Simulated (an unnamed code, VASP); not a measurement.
SnO in VASP and in the unnamed code

INCAR

```
  PREC = Accurate
  ENCUT = 600
  EDIFF = 1E-6
  ISMEAR = -1
  SIGMA = 0.05
  LREAL = False
  LASPH = True
  NELM = 60
  ALGO = Normal
  ISIF = 3
  LWAVE = False
  LCHARG = False
  GGA = PS
  IBRION = 2
  NSW = 80
  EDIFFG = -0.02
```

The input KPOINTS:

```
regular mesh
0
Gamma
  7 7 6
```

Contents of POSCAR:

```
SnO
1.0
    3.8136952200      0.0000000000      0.0000000000
    0.0000000000      3.8136952200      0.0000000000
    0.0000000000      0.0000000000      4.8869133000
Sn O
2 2
Direct
    0.5000000000      0.0000000000      0.7646261400
    0.0000000000      0.5000000000      0.2353738600
    0.0000000000      0.0000000000      0.0000000000
    0.5000000000      0.5000000000      0.0000000000
```

The input input.yaml:

```yaml
crystal:
  lattice:
    - [3.81369522, 0.0, 0.0]
    - [0.0, 3.81369522, 0.0]
    - [0.0, 0.0, 4.8869133]
  atoms:
    - { symbol: Sn, position: [0.5, 0.0, 0.76462614] }
    - { symbol: Sn, position: [0.0, 0.5, 0.23537386] }
    - { symbol: O, position: [0.0, 0.0, 0.0] }
    - { symbol: O, position: [0.5, 0.5, 0.0] }
kpoints:
  mp_grid: { grid: [7, 7, 6] }
scf:
  occupations: { method: fermi_dirac, width: 0.05 }
hamiltonian:
  xc: pbesol
  pseudopotentials: { kind: all_electron, lapw: { basis_error: 0.002 } }
output:
  forces: true
  stress: true
relax:
  f_tol: 0.02
  max_steps: 60
  cell: {}
```

Alike in both runs: task relaxation of cell and atoms; functional PBEsol; k mesh 7 × 7 × 6; occupations fermi-dirac, width 0.05 eV; no spin polarisation.

|  | VASP | unnamed code |
| --- | --- | --- |
| version | VASP 6.6.1 | unnamed code |
| potentials or method | VASP PAW PBE potentials, release 64 (Sn_d, O), cutoff 600 eV | all-electron LAPW, scalar-relativistic |

```tsv
	VASP	unnamed code	unnamed code less VASP
relaxed volume (Å³/atom)	17.14	17.20	+0.058
relaxed length of the cell vector where the two differ most in proportion (Å)	4.733	4.751	+0.0182
```

VASP's potentials were made for PBE, not for PBEsol. The unnamed code ran all-electron here, and VASP with PAW potentials.

Time and hardware:

|  | VASP | unnamed code |
| --- | --- | --- |
| wall time | not given | 70 s |
| run on | 1 core | 2 threads |
| processor | Intel Xeon 6975P-C (Granite Rapids) | Arm Neoverse V1 |
| launch command | `mpirun -np 1 vasp_std > vasp.out` | `dft run input.yaml --threads 2 --pin off --max-ram 8192MiB --backend cpu --events-out ev --progress --plain --runs-dir out` |

Each time is that of a single run on a host shared with other jobs, which can slow it. The unnamed code's time covers its whole relaxation, of 6 steps. The unnamed code was a development build. These times show the scale of the cost.
